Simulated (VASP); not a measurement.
# MgSe (gw) (Imm2) in VASP: further runs

The runs below take MgSe (gw) through single point, with PBEsol.

Program: VASP 6.6.1. These are calculated values, not measurements. Logs are shortened: lines on timing, memory, paths and dates and some standing lists are left out, and cuts for length are marked.

## (1) The cell of the first run

The structure is orthorhombic, space group Imm2 (No. 44). The conventional cell has a = 4.156 Å, b = 4.240 Å, c = 5.878 Å, α = 90.00°, β = 90.00°, γ = 90.00°. Mg (site symmetry mm2) has 4 Se at 2.56 to 2.57 Å within 3.4 Å. Se (site symmetry mm2) has 4 Mg at 2.56 to 2.57 Å within 3.4 Å.

## (2) Single point, PBEsol

INCAR

```
  PREC = Accurate
  ENCUT = 600
  EDIFF = 1E-6
  ISMEAR = 0
  SIGMA = 0.01
  LREAL = F
  LASPH = T
  NELM = 120
  ALGO = Normal
  ISIF = 2
  LWAVE = F
  LCHARG = F
  GGA = PS
  NBANDS = 11
  GGA_COMPAT = F
```

KPOINTS

```
Automatic mesh
0
Gamma
  4 4 4
```

POSCAR

```
MgSe
1.0
    0.0296760243      2.9685220129      2.9388459886
    2.9685220129      0.0296760243      2.9388459886
    2.9981980373      2.9981980373      0.0000000001
Mg Se
1 1
Direct
    0.0020304895      0.0020304895     -0.0020304895
    0.2479695105      0.2479695105      0.2520304895
```

Potentials or basis: VASP PAW PBE potentials, release 64 (Mg, Se).

Started as:

```
$ cat potpaw_PBE.64/Mg/POTCAR potpaw_PBE.64/Se/POTCAR > POTCAR
$ mpirun -np 1 vasp_std > vasp.out
```

OUTCAR:

```text
PREC = Accurate
   ENCUT = 600
   EDIFF = 1E-6
   ISMEAR = 0
   LREAL = F
   LASPH = T
   NELM = 120
   ISIF = 2
   GGA = PS

 ion  position               nearest neighbor table
   1  0.002  0.002  0.998-   2 2.56   2 2.56   2 2.57   2 2.57
   2  0.248  0.248  0.252-   1 2.56   1 2.56   1 2.57   1 2.57

  LATTYP: Found a body centered orthorhombic cell.
 ALAT       =     4.1561558548
 B/A-ratio  =     1.0201956989
 C/A-ratio  =     1.4142135623

  Lattice vectors:

 A1 = (   2.9685220130,   0.0296760244,  -2.9388459885)
 A2 = (  -2.9685220129,  -0.0296760243,  -2.9388459886)
 A3 = (   0.0296760243,   2.9685220129,   2.9388459886)

Analysis of symmetry for initial positions (statically):
=====================================================================
 Subroutine PRICEL returns:
 Original cell was already a primitive cell.

 Routine SETGRP: Setting up the symmetry group for a
 body centered orthorhombic supercell.

 Subroutine GETGRP returns: Found  4 space group operations
 (whereof  4 operations were pure point group operations)
 out of a pool of  8 trial point group operations.

The static configuration has the point symmetry C_2v.

Analysis of symmetry for dynamics (positions and initial velocities):
=====================================================================
 Subroutine PRICEL returns:
 Original cell was already a primitive cell.

 Routine SETGRP: Setting up the symmetry group for a
 body centered orthorhombic supercell.

 Subroutine GETGRP returns: Found  4 space group operations
 (whereof  4 operations were pure point group operations)
 out of a pool of  8 trial point group operations.

The dynamic configuration has the point symmetry C_2v.

 Subroutine INISYM returns: Found  4 space group operations
 (whereof  4 operations are pure point group operations),
 and found     1 'primitive' translations

----------------------------------------------------------------------------------------

                                     Primitive cell

  volume of cell :      51.7898

  direct lattice vectors                    reciprocal lattice vectors
     0.029676024  2.968522013  2.938845989    -0.170134809  0.170134809  0.170134809
     2.968522013  0.029676024  2.938845989     0.170134809 -0.170134809  0.170134809
     2.998198037  2.998198037  0.000000000     0.166766836  0.166766836 -0.170134809

  length of vectors
     4.177298092  4.177298092  4.240092327     0.294682133  0.294682133  0.290806135

  position of ions in fractional coordinates (direct lattice)
     0.002030490  0.002030490  0.997969510
     0.247969510  0.247969510  0.252030490

  ion indices of the primitive-cell ions
   primitive index   ion index
                 1           1
                 2           2

----------------------------------------------------------------------------------------

 KPOINTS: Automatic mesh

Automatic generation of k-mesh.
 Grid dimensions read from file:
 generate k-points for:    4    4    4

 Generating k-lattice:

  Cartesian coordinates                     Fractional coordinates (reciprocal lattice)
    -0.042533702  0.042533702  0.042533702     0.250000000  0.000000000 -0.000000000
     0.042533702 -0.042533702  0.042533702     0.000000000  0.250000000 -0.000000000
     0.041691709  0.041691709 -0.042533702     0.000000000  0.000000000  0.250000000

  Length of vectors
     0.073670533  0.073670533  0.072701534

  Shift w.r.t. Gamma in fractional coordinates (k-lattice)
     0.000000000  0.000000000  0.000000000

 Subroutine IBZKPT returns following result:
 ===========================================

 Found     18 irreducible k-points:

 Following reciprocal coordinates:
            Coordinates               Weight
  0.000000  0.000000  0.000000      1.000000
  0.250000 -0.000000 -0.000000      4.000000
  0.500000 -0.000000 -0.000000      2.000000
  0.250000  0.250000 -0.000000      2.000000
  0.500000  0.250000 -0.000000      4.000000
 -0.250000  0.250000  0.000000      2.000000
[... 10 lines left out ...]
  0.250000  0.250000  0.500000      2.000000
 -0.250000  0.250000  0.500000      2.000000
   k-points           NKPTS =     18   k-points in BZ     NKDIM =     18   number of bands    NBANDS=     11
   number of dos      NEDOS =    301   number of ions     NIONS =      2
   total plane-waves  NPLWV =  46656
   dimension x,y,z NGX =    36 NGY =   36 NGZ =   36
   dimension x,y,z NGXF=    72 NGYF=   72 NGZF=   72
   ions per type =               1   1
   NGX,Y,Z   is equivalent  to a cutoff of  14.33, 14.33, 14.11 a.u.
   NGXF,Y,Z  is equivalent  to a cutoff of  28.65, 28.65, 28.23 a.u.
 SYSTEM =  unknown system
   PREC   = accura    normal or accurate (medium, high low for compatibility)
   ISTART =      0    job   : 0-new  1-cont  2-samecut
   ICHARG =      2    charge: 1-file 2-atom 10-const
   ISPIN  =      1    spin polarized calculation?
   LNONCOLLINEAR =      F non collinear calculations
   LSORBIT =      F    spin-orbit coupling
   LASPH  =      T    aspherical Exc in radial PAW
   ENCUT  =  600.0 eV  44.10 Ry    6.64 a.u.   8.34  8.34  8.47*2*pi/ulx,y,z
   NELM   =    120;   NELMIN=  2; NELMDL= -5     # of ELM steps
   EDIFF  = 0.1E-05   stopping-criterion for ELM
   LREAL  =      F    real-space projection
   EDIFFG = 0.1E-04   stopping-criterion for IOM
   NSW    =      0    number of steps for IOM
   IBRION =     -1    ionic relax: 0-MD 1-quasi-New 2-CG
   NFREE  =      0    steps in history (QN), initial steepest desc. (CG)
   ISIF   =      2    stress and relaxation
   ISYM   =      2    0-nonsym 1-usesym 2-fastsym
   POTIM  = 0.5000    time-step for ionic-motion
   TEBEG  =    0.0;   TEEND  =   0.0 temperature during run
   PSTRESS=    0.0 pullay stress
   NELECT =       8.0000    total number of electrons
   NUPDOWN=      -1.0000    fix difference up-down
   EMIN   =  10.00;   EMAX   =-10.00  energy-range for DOS
   EFERMI =   0.00;   METHOD = LEGACY
   ISMEAR =     0;   SIGMA  =   0.01  broadening in eV -4-tet -1-fermi 0-gaus
   EFERMI_NEDOS =   21; number of points for ismear=-14 and -15
   IALGO  =     38    algorithm
   IMIX   =      4    mixing-type and parameters
     AMIX     =   0.40;   BMIX     =  1.00
     AMIX_MAG =   1.60;   BMIX_MAG =  1.00
  volume/ion in A,a.u.               =      25.89       174.75
  Fermi-wavevector in a.u.,A,eV,Ry     =   0.878396  1.659927 10.497968  0.771579
  Thomas-Fermi vector in A             =   1.998476
   LORBIT       =      0    0 simple, 1 ext, 2 COOP (PROOUT), +10 PAW based schemes
   GGA     = PS    functional components
   LHFCALC =     F    Hartree Fock is set to
   AEXX    =    0.0000 exact exchange contribution
   IVDW    =     0    specifies the selected vdW correction
   LEPSILON=     F    determine dielectric tensor
   LRPA    =     F    only Hartree local field effects (RPA)
 non-spin polarized calculation
 Gauss-broadening in eV      SIGMA  =   0.01
  energy-cutoff  :      600.00
  volume of cell :       51.79
 maximum number of plane-waves:      1743
 NGX is ok and might be reduce to    36
   NGX = 17   NGY = 17   NGZ = 17

 number of electron       8.0000000 magnetization

 Free energy of the ion-electron system (eV)
  ---------------------------------------------------
  ext. energy  EPLUGINS =         0.00000000
  ---------------------------------------------------
  free energy    TOTEN  =        -7.97973111 eV

  energy without entropy =       -7.97973111  energy(sigma->0) =       -7.97973111

 E-fermi :   0.8053     XC(G=0):  -8.4052

 val. band max:        0.7414138338   @ k =   0.0000   0.0000   0.0000
 cond. band min:       3.2397847391   @ k =   0.0000   0.0000   0.0000
 fundamental gap:      2.4983709053
 Fermi energy:         0.8052989085

 k-point     1 :       0.0000    0.0000    0.0000
  band No.  band energies     occupation
      1     -10.9829      2.00000
      2       0.6179      2.00000
      3       0.7039      2.00000
      4       0.7414      2.00000
      5       3.2398      0.00000
      6       7.6460      0.00000
      7       7.7782      0.00000
      8       7.8933      0.00000
      9      10.8792      0.00000
     10      11.0429      0.00000
     11      12.3145      0.00000

 k-point     2 :       0.2500   -0.0000   -0.0000
  band No.  band energies     occupation
      1     -10.7058      2.00000
      2      -1.3219      2.00000
      3       0.4086      2.00000
      4       0.5088      2.00000
      5       4.7819      0.00000
      6       7.8591      0.00000
      7       7.8979      0.00000
      8       8.0767      0.00000
      9      10.2715      0.00000
     10      10.4434      0.00000
     11      11.4065      0.00000

 k-point     3 :       0.5000   -0.0000   -0.0000
  band No.  band energies     occupation
      1     -10.3859      2.00000
      2      -2.5981      2.00000
      3       0.2280      2.00000
      4       0.3291      2.00000
      5       4.8060      0.00000
      6       7.4091      0.00000
      7       7.5915      0.00000
      8       8.7398      0.00000
      9      12.2391      0.00000
     10      13.4988      0.00000
     11      13.6025      0.00000

 k-point     4 :       0.2500    0.2500   -0.0000
  band No.  band energies     occupation
      1     -10.6178      2.00000
      2      -1.2415      2.00000
      3      -0.0520      2.00000
      4       0.1055      2.00000
      5       5.1991      0.00000
      6       6.2820      0.00000
      7       8.4386      0.00000
      8       9.2933      0.00000
      9       9.4382      0.00000
     10      11.9073      0.00000
     11      14.8166      0.00000

 k-point     5 :       0.5000    0.2500   -0.0000
  band No.  band energies     occupation
      1     -10.2977      2.00000
      2      -2.1233      2.00000
      3      -0.7397      2.00000
      4      -0.2153      2.00000
      5       5.0959      0.00000
      6       7.0917      0.00000
      7       8.4757      0.00000
      8       9.1394      0.00000
      9      11.4106      0.00000
     10      13.3814      0.00000
     11      14.4814      0.00000
[... 127 lines left out ...]
 k-point    15 :       0.2500    0.0000    0.5000
  band No.  band energies     occupation
      1     -10.3181      2.00000
      2      -2.1604      2.00000
      3      -0.7642      2.00000
      4      -0.0862      2.00000
      5       5.2182      0.00000
      6       7.0875      0.00000
      7       8.4730      0.00000
      8       9.3073      0.00000
      9      11.3263      0.00000
     10      13.2786      0.00000
     11      14.2809      0.00000

 k-point    16 :       0.5000   -0.0000    0.5000
  band No.  band energies     occupation
      1     -10.2133      2.00000
      2      -2.3411      2.00000
      3      -0.4421      2.00000
      4      -0.4369      2.00000
      5       3.9554      0.00000
      6       5.5316      0.00000
      7      11.3272      0.00000
      8      11.9152      0.00000
      9      12.0599      0.00000
     10      14.0844      0.00000
     11      14.4037      0.00000

 k-point    17 :       0.2500    0.2500    0.5000
  band No.  band energies     occupation
      1     -10.4269      2.00000
      2      -1.9302      2.00000
      3      -0.8413      2.00000
      4       0.3239      2.00000
      5       6.2037      0.00000
      6       6.9687      0.00000
      7       8.1108      0.00000
      8       8.6774      0.00000
      9      10.0045      0.00000
     10      12.3074      0.00000
     11      13.8519      0.00000

 k-point    18 :      -0.2500    0.2500    0.5000
  band No.  band energies     occupation
      1     -10.2063      2.00000
      2      -1.8483      2.00000
      3      -1.2649      2.00000
      4      -0.7691      2.00000
      5       5.8033      0.00000
      6       7.9069      0.00000
      7       8.2455      0.00000
      8       8.3394      0.00000
      9      12.1232      0.00000
     10      13.4611      0.00000
     11      14.0664      0.00000

------------------------ aborting loop because EDIFF is reached ----------------------------------------

  FORCE on cell =-STRESS in cart. coord.  units (eV):
  Direction    XX          YY          ZZ          XY          YZ          ZX
  --------------------------------------------------------------------------------------
  -------------------------------------------------------------------------------------
  Total        0.1791603      0.1791603      0.2288497     -0.1460075     -0.0000000     -0.0000000
  in kB        5.5425349      5.5425349      7.0797341     -4.5169150     -0.0000000     -0.0000000
  external PRESSURE =       6.0549346 kB  Pullay stress =       0.0000000 kB

 VOLUME and BASIS-vectors are now :
 -----------------------------------------------------------------------------
  energy-cutoff  :      600.00
  volume of cell :       51.79
      direct lattice vectors                 reciprocal lattice vectors
     0.029676024  2.968522013  2.938845989    -0.170134809  0.170134809  0.170134809
     2.968522013  0.029676024  2.938845989     0.170134809 -0.170134809  0.170134809
     2.998198037  2.998198037  0.000000000     0.166766836  0.166766836 -0.170134809

 POSITION                                       TOTAL-FORCE (eV/Angst)
 -----------------------------------------------------------------------------------
      2.99820      2.99820      0.01193         0.000000      0.000000     -0.000992
      1.49910      1.49910      1.45749        -0.000000     -0.000000      0.000992
 -----------------------------------------------------------------------------------
    total drift:                                0.000000      0.000000      0.000130

  FREE ENERGIE OF THE ION-ELECTRON SYSTEM (eV)
  ---------------------------------------------------
  free  energy   TOTEN  =        -7.9797311150 eV

  energy  without entropy=       -7.9797311150  energy(sigma->0) =       -7.97973111
```

Wall time 16 s (1 thread of AMD EPYC 9R45 (Zen 5), shared host); peak memory 0.17 GiB.

What came out:

- Free energy: -7.9797 eV
- Pressure: 0.6 GPa
- Band gap on the k mesh: 2.50 eV, direct

Levels at points of the mesh, in eV from the valence-band top:
| k point | band 1 | band 2 | band 3 | band 4 | band 5 | band 6 | band 7 | band 8 |
| --- | --- | --- | --- | --- | --- | --- | --- | --- |
| (0.00, 0.00, 0.00) | -11.72 | -0.12 | -0.04 | 0.00 | 2.50 | 6.90 | 7.04 | 7.15 |
| (0.50, 0.00, 0.00) | -11.13 | -3.34 | -0.51 | -0.41 | 4.06 | 6.67 | 6.85 | 8.00 |
| (0.50, 0.50, 0.00) | -10.94 | -3.04 | -1.32 | -1.14 | 3.18 | 4.73 | 10.74 | 11.17 |
| (0.00, 0.00, 0.50) | -11.15 | -3.38 | -0.40 | -0.39 | 4.16 | 6.86 | 6.87 | 8.01 |
| (0.50, 0.00, 0.50) | -10.95 | -3.08 | -1.18 | -1.18 | 3.21 | 4.79 | 10.59 | 11.17 |

Caveat: the k points lie up to 0.46 Å⁻¹ apart; the PAW data sets were made with another functional, which shifts forces and pressure a little.

## (3) Single point, PBEsol

INCAR

```
SYSTEM = MgSe
  PREC = Accurate
  ENCUT = 600
  EDIFF = 1E-6
  ISMEAR = 0
  SIGMA = 0.01
  LREAL = .False.
  LASPH = .True.
  NELM = 120
  ALGO = Normal
  ISIF = 2
  LWAVE = .False.
  LCHARG = .False.
  GGA = PS
  NBANDS = 11
  GGA_COMPAT = .False.
```

KPOINTS

```
Automatic mesh
0
Gamma
  4 4 4
  0 0 0
```

POSCAR is that of step 2.

Potentials or basis: VASP PAW PBE potentials, release 64 (Mg, Se).

Started as:

```
$ cat potpaw_PBE.64/Mg/POTCAR potpaw_PBE.64/Se/POTCAR > POTCAR
$ mpirun -np 1 vasp_std > vasp.out
```

It took 16 s on 1 thread of AMD EPYC 9R45 (Zen 5), shared host; peak memory 0.17 GiB.

The run converged. Its results:

```yaml
Free_energy: -7.9797 eV
Pressure: 0.6 GPa
Band_gap_on_the_k_mesh: 2.50 eV, direct
```

Stress tensor (GPa, compression positive):
```
 0.55 -0.45  0.00
-0.45  0.55  0.00
 0.00  0.00  0.71
```

Levels at points of the mesh, in eV from the valence-band top:
| k point | band 2 | band 3 | band 4 | band 5 | band 6 | band 7 |
| --- | --- | --- | --- | --- | --- | --- |
| (0.00, 0.00, 0.00) | -0.12 | -0.04 | 0.00 | 2.50 | 6.90 | 7.04 |
| (0.50, 0.00, 0.00) | -3.34 | -0.51 | -0.41 | 4.06 | 6.67 | 6.85 |
| (0.50, 0.50, 0.00) | -3.04 | -1.32 | -1.14 | 3.18 | 4.73 | 10.74 |
| (0.00, 0.00, 0.50) | -3.38 | -0.40 | -0.39 | 4.16 | 6.86 | 6.87 |
| (0.50, 0.00, 0.50) | -3.08 | -1.18 | -1.18 | 3.21 | 4.79 | 10.59 |

Caveat: the k points lie up to 0.46 Å⁻¹ apart; the PAW data sets were made with another functional, which shifts forces and pressure a little.
